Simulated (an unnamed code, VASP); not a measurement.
# KAgAuC6N6 in VASP and in the unnamed code

The input INCAR:

```
PREC     = Accurate       # precision mode
ENCUT    = 520            # plane-wave cutoff, eV
EDIFF    = 1E-7           # SCF threshold, eV
ISMEAR   = 0              # smearing method
SIGMA    = 0.1            # smearing width, eV
LREAL    = Auto         
LASPH    = True           # aspherical terms in the spheres
NELM     = 60             # most SCF steps
ALGO     = Normal         # electronic algorithm
ISIF     = 2              # what is computed and relaxed
LWAVE    = False          # write WAVECAR
LCHARG   = False          # write CHGCAR
GGA      = PE             # functional
NBANDS   = 56             # bands
```

The input KPOINTS:

```
Automatic mesh
0
Gamma
  4 4 4
```

The input POSCAR:

```
KAgAuC6N6
1.0
    0.0000000000      5.1995000000      5.1995000000
    5.1995000000      0.0000000000      5.1995000000
    5.1995000000      5.1995000000      0.0000000000
K Ag C Au N
1 1 6 1 6
Direct
    0.7500000000      0.7500000000      0.7500000000
    0.0000000000      0.0000000000      0.0000000000
    0.8055582300      0.1944417700      0.1944417700
    0.1944417700      0.1944417700      0.8055582300
    0.8055582300      0.1944417700      0.8055582300
    0.1944417700      0.8055582300      0.8055582300
    0.8055582300      0.8055582300      0.1944417700
    0.1944417700      0.8055582300      0.1944417700
    0.5000000000      0.5000000000      0.5000000000
    0.6930474100      0.3069525900      0.3069525900
    0.3069525900      0.3069525900      0.6930474100
    0.6930474100      0.3069525900      0.6930474100
    0.3069525900      0.6930474100      0.6930474100
    0.6930474100      0.6930474100      0.3069525900
    0.3069525900      0.6930474100      0.3069525900
```

Input for the unnamed code:

```yaml
crystal:
  lattice:
    - [0.0, 5.1995, 5.1995]
    - [5.1995, 0.0, 5.1995]
    - [5.1995, 5.1995, 0.0]
  atoms:
    - { symbol: K, position: [0.75, 0.75, 0.75] }
    - { symbol: Ag, position: [0.0, 0.0, 0.0] }
    - { symbol: C, position: [0.80555823, 0.19444177, 0.19444177] }
    - { symbol: C, position: [0.19444177, 0.19444177, 0.80555823] }
    - { symbol: C, position: [0.80555823, 0.19444177, 0.80555823] }
    - { symbol: C, position: [0.19444177, 0.80555823, 0.80555823] }
    - { symbol: C, position: [0.80555823, 0.80555823, 0.19444177] }
    - { symbol: C, position: [0.19444177, 0.80555823, 0.19444177] }
    - { symbol: Au, position: [0.5, 0.5, 0.5] }
    - { symbol: "N", position: [0.69304741, 0.30695259, 0.30695259] }
    - { symbol: "N", position: [0.30695259, 0.30695259, 0.69304741] }
    - { symbol: "N", position: [0.69304741, 0.30695259, 0.69304741] }
    - { symbol: "N", position: [0.30695259, 0.69304741, 0.69304741] }
    - { symbol: "N", position: [0.69304741, 0.69304741, 0.30695259] }
    - { symbol: "N", position: [0.30695259, 0.69304741, 0.30695259] }
basis:
  ecutwfc: 420
kpoints:
  mp_grid: { grid: [4, 4, 4] }
hamiltonian:
  xc: pbe
scf:
  occupations: { method: gaussian, width: 0.1 }
  lower_state_search: "off"
output:
  forces: true
  stress: true
  eigenvalues: true
```

Alike in both runs: task single point; functional PBE; k mesh 4 × 4 × 4; occupations gaussian, width 0.1 eV; no spin polarisation.

```csv
,VASP,unnamed code
version,VASP 6.6.1,unnamed code
potentials or method,"VASP PAW PBE potentials, release 64 (K_sv, Ag, C, Au, N)","scalar-relativistic, plane waves, PAW"
plane-wave cutoff (eV),520,420
valence electrons in the cell,85,101
```

VASP gave:

```
gap on the k mesh at the Fermi level (eV) : none
pressure (GPa)                            : 18.1
rms of the force components (eV/Å)        : 1.157
```

**Question.** Which values does the unnamed code return?

**Answer.** gap on the k mesh at the Fermi level (eV): none; pressure (GPa): 17.8; rms of the force components (eV/Å): 1.362.

Atom by atom the forces differ by 0.206 eV/Å (rms over components). A gap of «none» marks a metal or a gap that the smearing closes. With one functional, cell and mesh, what is left measures potentials, basis and numerics. VASP's potentials hold 85 valence electrons a cell and the unnamed code's 101, so a difference there can come from the potentials and not from the codes.

Spin-orbit coupling is off throughout. Noted on VASP's run: the standard files for N, O and F lose accuracy on very short bonds.

Time and hardware:

- unnamed code: 4.1 s of wall time on 1 thread of an AMD EPYC 9R45 (Zen 5), started by `dft run input.yaml --threads 1 --pin off --max-ram 2560MiB --backend cpu --events-out ev --progress --plain --runs-dir out`.

Each time is that of a single run on a host shared with other jobs, which can slow it. A time includes anything else that the run computed. The unnamed code was a development build. These times show the scale of the cost.
